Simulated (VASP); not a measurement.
A run of VASP 6.6.1 is set up as follows.

File INCAR:

```
SYSTEM = MgO
  PREC = Accurate
  ENCUT = 520
  EDIFF = 1E-6
  ISMEAR = 0
  SIGMA = 0.02
  LREAL = .FALSE.
  LASPH = .TRUE.
  NELM = 120
  ALGO = Normal
  ISIF = 2
  LWAVE = .FALSE.
  LCHARG = .FALSE.
  LDIPOL = .TRUE.
  IDIPOL = 3
  DIPOL = 0.5 0.5 0.500
  GGA = CA
  NBANDS = 11
  GGA_COMPAT = .FALSE.
  NELMDL = -8
```

File KPOINTS:

```
regular mesh
0
G
  9 9 1
  0 0 0
```

Contents of POSCAR:

```
MgO
1.0
    3.2910000000      0.0000000000      0.0000000000
   -1.6455000000      2.8500896038      0.0000000000
    0.0000000000      0.0000000000     28.0000000000
Mg O
1 1
Direct
    0.3333333333      0.6666666667      0.5051071429
    0.6666666667      0.3333333333      0.4948928571
```

Potentials or basis: VASP PAW LDA potentials, release 64 (Mg, O).

Launch:

```sh
$ cat potpaw_LDA.64/Mg/POTCAR potpaw_LDA.64/O/POTCAR > POTCAR
$ mpirun -np 1 vasp_std > vasp.out
```

**Question.** What does it give for the largest force?

**Answer.** 1.539 eV/Å.

**Question.** Estimate the band gap on the k mesh.

**Answer.** 2.71 eV, indirect (least direct gap 2.94 eV).

Forces in eV/Å, atoms in the order of the input:
```
Mg   0.000  0.000 -1.539
O    0.000  0.000  1.539
```

Time and hardware: the LDA single point behind this (2 atoms in its input) took 52 s of wall time on one MPI rank of AMD EPYC 7R43 (Zen 3). The host was shared, so the time is rough.
